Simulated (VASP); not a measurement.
Write the native input for VASP 6.6.1 that does the following.

```yaml
Task: relaxation of shape and atoms at fixed volume
Functional: PBE
Potentials_or_basis: VASP PAW PBE potentials, release 64 (Ti_sv, Te)
Cutoff: 500 eV
k_mesh: 8 × 8 × 4
Occupations: gaussian, width 0.05 eV
Spin: no spin polarisation
Dipole_correction: no
Further_INCAR_settings: ALGO = Normal; EDIFF = 1e-07; IBRION = 2; EDIFFG = -0.015; NSW = 60; ISIF = 4
```

The structure of TiTe2 lies in POSCAR:

```
TiTe2
1.0
    3.8588782842     -0.0000000001      0.0000000000
   -1.9294391420      3.3418866243      0.0000000000
    0.0000000000      0.0000000000      6.2251715717
Ti Te
1 2
Direct
    0.0000000000      0.0000000000      0.0000000000
    0.3333333333      0.6666666667      0.2520000000
    0.6666666667      0.3333333333      0.7480000000
```

One way to write it, as run:

INCAR

```
ALGO = Normal
EDIFF = 1E-7
EDIFFG = -0.015
ENCUT = 500
GGA = PE
GGA_COMPAT = False
IBRION = 2
ISIF = 4
ISMEAR = 0
LASPH = True
LCHARG = False
LREAL = False
LWAVE = False
NELM = 120
NELMIN = 4
NSW = 60
PREC = Accurate
SIGMA = 0.05
```

KPOINTS

```
k-points
0
Gamma
  8 8 4
```

Potentials or basis: VASP PAW PBE potentials, release 64 (Ti_sv, Te).

Launch:

```sh
$ cat potpaw_PBE.64/Ti_sv/POTCAR potpaw_PBE.64/Te/POTCAR > POTCAR
$ mpirun -np 1 vasp_std > vasp.out
```

Results of the run:

| Quantity | Value |
| --- | --- |
| Energy gained by relaxing | 42.3 meV/atom |
| Ionic steps | 8 |
| Pressure after relaxing | 0.9 GPa |
| Band gap on the k mesh | zero (bands 12 and 13 overlap by 0.69 eV) |

Caveat: spin-orbit coupling is left out, which moves the levels of the heavy elements; this functional lacks dispersion, which binds layers or chains, so the pressure and a relaxed spacing across them are unreliable.

It took 3 min on 1 thread of Intel Xeon 8481C, on a shared host, peak memory 0.22 GiB.
